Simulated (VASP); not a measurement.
# RaSi2 (P6/mmm) in VASP: further runs

Runs on RaSi2. Level: PBE. Tasks: single point.

Everything below comes from runs of VASP 6.6.1. Logs are shortened: lines on timing, memory, paths and dates and some standing lists are left out, and cuts for length are marked.

### 1 The cell of the first run

The structure is hexagonal, space group P6/mmm (No. 191). Conventional cell: a = 4.273 Å, b = 4.273 Å, c = 5.253 Å, α = 90.00°, β = 90.00°, γ = 120.00°. Ra (site symmetry 6/mmm) has 12 Si at 3.60 Å and 6 Ra at 4.27 Å within 4.7 Å. Within 3.3 Å of Si (site symmetry -6m2) lie 3 Si at 2.47 Å.

### 2 Single point, PBE (27.69 Å³/atom)

INCAR

```
SYSTEM = RaSi2
PREC = Accurate
ENCUT = 500
EDIFF = 1E-6
ISMEAR = 0
SIGMA = 0.05
LREAL = .False.
LASPH = .True.
NELM = 120
ALGO = Normal
ISIF = 2
LWAVE = .False.
LCHARG = .False.
GGA = PE
NBANDS = 16
GGA_COMPAT = .False.
```

KPOINTS

```
regular mesh
0
Gamma
  4 4 4
  0 0 0
```

POSCAR

```
RaSi2
1.0
    4.2734408649      0.0000000000      0.0000000000
   -2.1367204325      3.7009083506      0.0000000000
    0.0000000000      0.0000000000      5.2531966473
Ra Si
1 2
Direct
    0.0000000000      0.0000000000      0.0000000000
    0.3333333333      0.6666666667      0.5000000000
    0.6666666667      0.3333333333      0.5000000000
```

Potentials or basis: VASP PAW PBE potentials, release 64 (Ra_sv, Si).

The run is started by

```bash
$ cat potpaw_PBE.64/Ra_sv/POTCAR potpaw_PBE.64/Si/POTCAR > POTCAR
$ mpirun -np 1 vasp_std > vasp.out
```

OUTCAR:

```text
SYSTEM = RaSi2
   PREC = Accurate
   ENCUT = 500
   EDIFF = 1E-6
   ISMEAR = 0
   LREAL = .False.
   LASPH = .True.
   NELM = 120
   ISIF = 2
   GGA = PE

 ion  position               nearest neighbor table
   1  0.000  0.000  0.000-
   2  0.333  0.667  0.500-   3 2.47   3 2.47   3 2.47
   3  0.667  0.333  0.500-   2 2.47   2 2.47   2 2.47

  LATTYP: Found a hexagonal cell.
 ALAT       =     4.2734408649
 C/A-ratio  =     1.2292662548

  Lattice vectors:

 A1 = (   4.2734408649,   0.0000000000,   0.0000000000)
 A2 = (  -2.1367204325,   3.7009083506,   0.0000000000)
 A3 = (   0.0000000000,   0.0000000000,   5.2531966473)

Analysis of symmetry for initial positions (statically):
=====================================================================
 Subroutine PRICEL returns:
 Original cell was already a primitive cell.

 Routine SETGRP: Setting up the symmetry group for a
 hexagonal supercell.

 Subroutine GETGRP returns: Found 24 space group operations
 (whereof 24 operations were pure point group operations)
 out of a pool of 24 trial point group operations.

The static configuration has the point symmetry D_6h.

Analysis of symmetry for dynamics (positions and initial velocities):
=====================================================================
 Subroutine PRICEL returns:
 Original cell was already a primitive cell.

 Routine SETGRP: Setting up the symmetry group for a
 hexagonal supercell.

 Subroutine GETGRP returns: Found 24 space group operations
 (whereof 24 operations were pure point group operations)
 out of a pool of 24 trial point group operations.

The dynamic configuration has the point symmetry D_6h.

 Subroutine INISYM returns: Found 24 space group operations
 (whereof 24 operations are pure point group operations),
 and found     1 'primitive' translations

----------------------------------------------------------------------------------------

                                     Primitive cell

  volume of cell :      83.0825

  direct lattice vectors                    reciprocal lattice vectors
     4.273440865  0.000000000  0.000000000     0.234003472  0.135101968  0.000000000
    -2.136720433  3.700908351  0.000000000     0.000000000  0.270203935  0.000000000
     0.000000000  0.000000000  5.253196647     0.000000000  0.000000000  0.190360283

  length of vectors
     4.273440865  4.273440865  5.253196647     0.270203935  0.270203935  0.190360283

  position of ions in fractional coordinates (direct lattice)
     0.000000000  0.000000000  0.000000000
     0.333333333  0.666666667  0.500000000
     0.666666667  0.333333333  0.500000000

  ion indices of the primitive-cell ions
   primitive index   ion index
                 1           1
                 2           2
                 3           3

----------------------------------------------------------------------------------------

 KPOINTS: regular mesh

Automatic generation of k-mesh.
 Grid dimensions read from file:
 generate k-points for:    4    4    4

 Generating k-lattice:

  Cartesian coordinates                     Fractional coordinates (reciprocal lattice)
     0.058500868  0.033775492  0.000000000     0.250000000  0.000000000  0.000000000
     0.000000000  0.067550984  0.000000000     0.000000000  0.250000000  0.000000000
     0.000000000  0.000000000  0.047590071     0.000000000  0.000000000  0.250000000

  Length of vectors
     0.067550984  0.067550984  0.047590071

  Shift w.r.t. Gamma in fractional coordinates (k-lattice)
     0.000000000  0.000000000  0.000000000

 Subroutine IBZKPT returns following result:
 ===========================================

 Found     12 irreducible k-points:

 Following reciprocal coordinates:
            Coordinates               Weight
  0.000000  0.000000  0.000000      1.000000
  0.250000  0.000000  0.000000      6.000000
  0.500000  0.000000  0.000000      3.000000
  0.250000  0.250000  0.000000      6.000000
  0.000000  0.000000  0.250000      2.000000
  0.250000  0.000000  0.250000     12.000000
  0.500000  0.000000  0.250000      6.000000
  0.250000  0.250000  0.250000     12.000000
  0.000000  0.000000  0.500000      1.000000
  0.250000  0.000000  0.500000      6.000000
  0.500000  0.000000  0.500000      3.000000
  0.250000  0.250000  0.500000      6.000000
   k-points           NKPTS =     12   k-points in BZ     NKDIM =     12   number of bands    NBANDS=     16
   number of dos      NEDOS =    301   number of ions     NIONS =      3
   total plane-waves  NPLWV =  40960
   dimension x,y,z NGX =    32 NGY =   32 NGZ =   40
   dimension x,y,z NGXF=    64 NGYF=   64 NGZF=   80
   ions per type =               1   2
   NGX,Y,Z   is equivalent  to a cutoff of  12.45, 12.45, 12.66 a.u.
   NGXF,Y,Z  is equivalent  to a cutoff of  24.90, 24.90, 25.32 a.u.
 SYSTEM =  RaSi2
   PREC   = accura    normal or accurate (medium, high low for compatibility)
   ISTART =      0    job   : 0-new  1-cont  2-samecut
   ICHARG =      2    charge: 1-file 2-atom 10-const
   ISPIN  =      1    spin polarized calculation?
   LNONCOLLINEAR =      F non collinear calculations
   LSORBIT =      F    spin-orbit coupling
   LASPH  =      T    aspherical Exc in radial PAW
   ENCUT  =  500.0 eV  36.75 Ry    6.06 a.u.   7.79  7.79  9.58*2*pi/ulx,y,z
   NELM   =    120;   NELMIN=  2; NELMDL= -5     # of ELM steps
   EDIFF  = 0.1E-05   stopping-criterion for ELM
   LREAL  =      F    real-space projection
   EDIFFG = 0.1E-04   stopping-criterion for IOM
   NSW    =      0    number of steps for IOM
   IBRION =     -1    ionic relax: 0-MD 1-quasi-New 2-CG
   NFREE  =      0    steps in history (QN), initial steepest desc. (CG)
   ISIF   =      2    stress and relaxation
   ISYM   =      2    0-nonsym 1-usesym 2-fastsym
   POTIM  = 0.5000    time-step for ionic-motion
   TEBEG  =    0.0;   TEEND  =   0.0 temperature during run
   PSTRESS=    0.0 pullay stress
   NELECT =      18.0000    total number of electrons
   NUPDOWN=      -1.0000    fix difference up-down
   EMIN   =  10.00;   EMAX   =-10.00  energy-range for DOS
[... 5 lines left out ...]
     AMIX     =   0.40;   BMIX     =  1.00
     AMIX_MAG =   1.60;   BMIX_MAG =  1.00
  volume/ion in A,a.u.               =      27.69       186.89
  Fermi-wavevector in a.u.,A,eV,Ry     =   0.983247  1.858067 13.153756  0.966774
  Thomas-Fermi vector in A             =   2.114390
   LORBIT       =      0    0 simple, 1 ext, 2 COOP (PROOUT), +10 PAW based schemes
   GGA     = PE    functional components
   LHFCALC =     F    Hartree Fock is set to
   AEXX    =    0.0000 exact exchange contribution
   IVDW    =     0    specifies the selected vdW correction
   LEPSILON=     F    determine dielectric tensor
   LRPA    =     F    only Hartree local field effects (RPA)
 non-spin polarized calculation
 Gauss-broadening in eV      SIGMA  =   0.05
  energy-cutoff  :      500.00
  volume of cell :       83.08
 maximum number of plane-waves:      2149
 NGX is ok and might be reduce to    32
   NGX = 15   NGY = 15   NGZ = 19

 number of electron      17.9999999 magnetization

 Free energy of the ion-electron system (eV)
  ---------------------------------------------------
  ext. energy  EPLUGINS =         0.00000000
  ---------------------------------------------------
  free energy    TOTEN  =       -12.93905854 eV

  energy without entropy =      -12.93702368  energy(sigma->0) =      -12.93804111

 E-fermi :   5.2982     XC(G=0):  -9.4714

 val. band max:        5.2493289761   @ k =   0.2500   0.0000   0.2500
 cond. band min:       5.6234574168   @ k =   0.2500   0.0000   0.5000
 fundamental gap:      0.3741284408
 Fermi energy:         5.2982404632

 k-point     1 :       0.0000    0.0000    0.0000
  band No.  band energies     occupation
      1     -24.1995      2.00000
      2      -6.2000      2.00000
      3      -5.6652      2.00000
      4      -5.6652      2.00000
      5      -4.9991      2.00000
      6       3.4326      2.00000
[... 8 lines left out ...]
     15       9.5414      0.00000
     16       9.9547      0.00000

 k-point     2 :       0.2500    0.0000    0.0000
  band No.  band energies     occupation
      1     -24.1748      2.00000
      2      -6.3473      2.00000
      3      -6.0794      2.00000
      4      -5.7821      2.00000
      5      -4.1292      2.00000
      6       0.4536      2.00000
[... 8 lines left out ...]
     15       9.0597      0.00000
     16      10.9411      0.00000

 k-point     3 :       0.5000    0.0000    0.0000
  band No.  band energies     occupation
      1     -24.1499      2.00000
      2      -6.7880      2.00000
      3      -5.9519      2.00000
      4      -5.8937      2.00000
      5      -2.7114      2.00000
      6      -1.8183      2.00000
[... 8 lines left out ...]
     15      11.6854      0.00000
     16      12.3619      0.00000

 k-point     4 :       0.2500    0.2500    0.0000
  band No.  band energies     occupation
      1     -24.1499      2.00000
      2      -6.6015      2.00000
      3      -6.1413      2.00000
      4      -5.9528      2.00000
      5      -2.9518      2.00000
      6      -1.1307      2.00000
[... 8 lines left out ...]
     15      11.4074      0.00000
     16      11.5134      0.00000

 k-point     5 :       0.0000    0.0000    0.2500
  band No.  band energies     occupation
      1     -24.1983      2.00000
      2      -6.6985      2.00000
      3      -5.6575      2.00000
      4      -5.6575      2.00000
      5      -4.2020      2.00000
      6       2.2832      2.00000
[... 8 lines left out ...]
     15       8.7155      0.00000
     16      11.1510      0.00000

 k-point     6 :       0.2500    0.0000    0.2500
  band No.  band energies     occupation
      1     -24.1737      2.00000
      2      -6.4728      2.00000
      3      -6.1786      2.00000
      4      -5.7709      2.00000
      5      -3.7715      2.00000
      6       0.4534      2.00000
[... 8 lines left out ...]
     15       9.8017      0.00000
     16      10.6452      0.00000

 k-point     7 :       0.5000    0.0000    0.2500
  band No.  band energies     occupation
      1     -24.1490      2.00000
      2      -6.7046      2.00000
      3      -6.0861      2.00000
      4      -5.8795      2.00000
      5      -3.0280      2.00000
      6      -1.5072      2.00000
[... 8 lines left out ...]
     15      11.7645      0.00000
     16      12.3734      0.00000

 k-point     8 :       0.2500    0.2500    0.2500
  band No.  band energies     occupation
      1     -24.1490      2.00000
      2      -6.5319      2.00000
      3      -6.1072      2.00000
      4      -6.0891      2.00000
      5      -3.0356      2.00000
      6      -1.2699      2.00000
[... 8 lines left out ...]
     15      11.2794      0.00000
     16      11.8991      0.00000

 k-point     9 :       0.0000    0.0000    0.5000
  band No.  band energies     occupation
      1     -24.1970      2.00000
      2      -6.9959      2.00000
      3      -5.6498      2.00000
      4      -5.6498      2.00000
      5      -3.5321      2.00000
      6       1.3750      2.00000
[... 8 lines left out ...]
     15       8.1562      0.00000
     16       9.7151      0.00000

 k-point    10 :       0.2500    0.0000    0.5000
  band No.  band energies     occupation
      1     -24.1726      2.00000
      2      -6.6464      2.00000
      3      -6.1725      2.00000
      4      -5.7597      2.00000
      5      -3.4774      2.00000
      6       0.5228      2.00000
[... 8 lines left out ...]
     15      10.7812      0.00000
     16      11.0184      0.00000

 k-point    11 :       0.5000    0.0000    0.5000
  band No.  band energies     occupation
      1     -24.1480      2.00000
      2      -6.6123      2.00000
      3      -6.2081      2.00000
      4      -5.8651      2.00000
      5      -3.3242      2.00000
      6      -1.1832      2.00000
[... 8 lines left out ...]
     15      11.6898      0.00000
     16      11.7444      0.00000

 k-point    12 :       0.2500    0.2500    0.5000
  band No.  band energies     occupation
      1     -24.1481      2.00000
      2      -6.4435      2.00000
      3      -6.2295      2.00000
      4      -6.0720      2.00000
      5      -3.1477      2.00000
      6      -1.4057      2.00000
[... 8 lines left out ...]
     15      10.4544      0.00000
     16      10.7172      0.00000

------------------------ aborting loop because EDIFF is reached ----------------------------------------

  FORCE on cell =-STRESS in cart. coord.  units (eV):
  Direction    XX          YY          ZZ          XY          YZ          ZX
  --------------------------------------------------------------------------------------
  -------------------------------------------------------------------------------------
  Total       -0.7061131     -0.7061131     -0.5372503      0.0000000     -0.0000000      0.0000000
  in kB      -13.6168038    -13.6168038    -10.3604256      0.0000000     -0.0000000      0.0000000
  external PRESSURE =     -12.5313444 kB  Pullay stress =       0.0000000 kB

 VOLUME and BASIS-vectors are now :
 -----------------------------------------------------------------------------
  energy-cutoff  :      500.00
  volume of cell :       83.08
      direct lattice vectors                 reciprocal lattice vectors
     4.273440865  0.000000000  0.000000000     0.234003472  0.135101968  0.000000000
    -2.136720433  3.700908351  0.000000000     0.000000000  0.270203935  0.000000000
     0.000000000  0.000000000  5.253196647     0.000000000  0.000000000  0.190360283

 POSITION                                       TOTAL-FORCE (eV/Angst)
 -----------------------------------------------------------------------------------
      0.00000      0.00000      0.00000         0.000000      0.000000      0.000000
     -0.00000      2.46727      2.62660         0.000000      0.000000      0.000000
      2.13672      1.23364      2.62660        -0.000000     -0.000000      0.000000
 -----------------------------------------------------------------------------------
    total drift:                                0.000000     -0.000000      0.000000

  FREE ENERGIE OF THE ION-ELECTRON SYSTEM (eV)
  ---------------------------------------------------
  free  energy   TOTEN  =       -12.9390585407 eV

  energy  without entropy=      -12.9370236812  energy(sigma->0) =      -12.93804111
```

It took 29 s on 1 thread of Intel Xeon 8259CL, shared host; peak memory 0.2 GiB.

What came out:

| Quantity | Value |
| --- | --- |
| Free energy | -12.9391 eV |
| Pressure | -1.3 GPa |
| Band gap on the k mesh | zero (bands 9 and 10 overlap by 0.76 eV) |

Stress tensor (GPa, compression positive):
```
-1.36  0.00  0.00
 0.00 -1.36  0.00
 0.00  0.00 -1.04
```

Levels at points of the mesh, in eV from the Fermi level:
```
           k point  band 6  band 7  band 8  band 9  band 10  band 11  band 12  band 13
(0.00, 0.00, 0.00)   -1.87   -1.87   -1.66   -1.05    -0.43     2.04     2.04     4.24
(0.50, 0.00, 0.00)   -7.12   -2.64   -2.12   -0.88     0.56     1.84     3.21     4.32
(0.00, 0.00, 0.50)   -3.92   -1.72   -1.72   -0.83     1.16     1.16     2.24     2.77
(0.50, 0.00, 0.50)   -6.48   -3.02   -1.52   -0.74     0.34     3.49     4.13     5.45
```

Caveat: the k points lie up to 0.42 Å⁻¹ apart, too coarse for converged energies and pressures of a metal; spin-orbit coupling is left out, which moves the levels of the heavy elements.

[end of part 1 of 2]

The gap in the log of VASP goes by the Fermi energy; the results here count the filled bands.